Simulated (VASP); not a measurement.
Input of a VASP 6.6.1 run:

File INCAR:

```
SYSTEM = BN
PREC = Accurate
ENCUT = 520
EDIFF = 1E-6
ISMEAR = -1
SIGMA = 0.05
LREAL = Auto
LASPH = .True.
NELM = 80
ALGO = Normal
ISIF = 2
LWAVE = .False.
LCHARG = .False.
GGA = PS
IBRION = 2
NSW = 100
EDIFFG = -0.03
LUSENCCL = .False.
```

File KPOINTS:

```
regular mesh
0
Gamma
  6 4 1
  0 0 0
```

The input POSCAR:

```
BN
1.0
    1.8028980000     -1.8028980000      0.0000000000
    0.0000000000      0.0000000000      3.6057950000
  -22.7141210000    -22.7141210000      0.0000000000
B N
16 16
Direct
    0.9989170000      0.9989700000      0.6789630000
    0.0024190000      0.0026120000      0.5186120000
    0.9958300000      0.0003760000      0.3611290000
    0.9865100000      0.9958870000      0.1996950000
    0.9953760000      0.9996560000      0.7580340000
    0.9918730000      0.0051400000      0.5993380000
    0.0064890000      0.0011650000      0.4401850000
    0.9875130000      0.0089040000      0.2805960000
    0.5013500000      0.4992430000      0.7973110000
    0.5046860000      0.5059950000      0.6392380000
    0.4927910000      0.5064430000      0.4791250000
    0.4979300000      0.5081960000      0.3205740000
    0.5013620000      0.5063000000      0.7187970000
    0.5148070000      0.4991460000      0.5589290000
    0.4846560000      0.5082720000      0.4009970000
    0.4931660000      0.5069680000      0.2414780000
    0.9850570000      0.2491160000      0.7975400000
    0.9968510000      0.2497910000      0.6387180000
    0.9974490000      0.2530770000      0.4806750000
    0.0197730000      0.2481720000      0.3220340000
    0.9962790000      0.2535630000      0.7180250000
    0.0039920000      0.2471720000      0.5600180000
    0.0038510000      0.2526490000      0.4004740000
    0.0065070000      0.2489630000      0.2428170000
    0.4779120000      0.7463330000      0.7570440000
    0.5045790000      0.7534900000      0.5992420000
    0.4967860000      0.7550610000      0.4399900000
    0.5043560000      0.7491800000      0.2814510000
    0.4986950000      0.7530260000      0.6781470000
    0.5070510000      0.7562560000      0.5197890000
    0.5044690000      0.7468650000      0.3616670000
    0.4949220000      0.7646260000      0.2024300000
```

Potentials or basis: VASP PAW PBE potentials, release 64 (B, N).

The run is started by

```bash
$ cat potpaw_PBE.64/B/POTCAR potpaw_PBE.64/N/POTCAR > POTCAR
$ mpirun -np 1 vasp_std > vasp.out
```

(1) What does it give for the band gap on the k mesh?

(2) Predict the energy gained by relaxing.

Answers

(1) 2.44 eV (least direct gap 2.93 eV).

(2) 89.7 meV/atom.

Caveat: the k points lie up to 0.44 Å⁻¹ apart; there is no dipole correction, which matters where the two faces differ.

Timing: the PBEsol relaxation behind this (32 atoms in its input) took 14 min of wall time on one NVIDIA H100 GPU, with one MPI rank of Intel Xeon 8481C. The host was shared, so the time is rough.
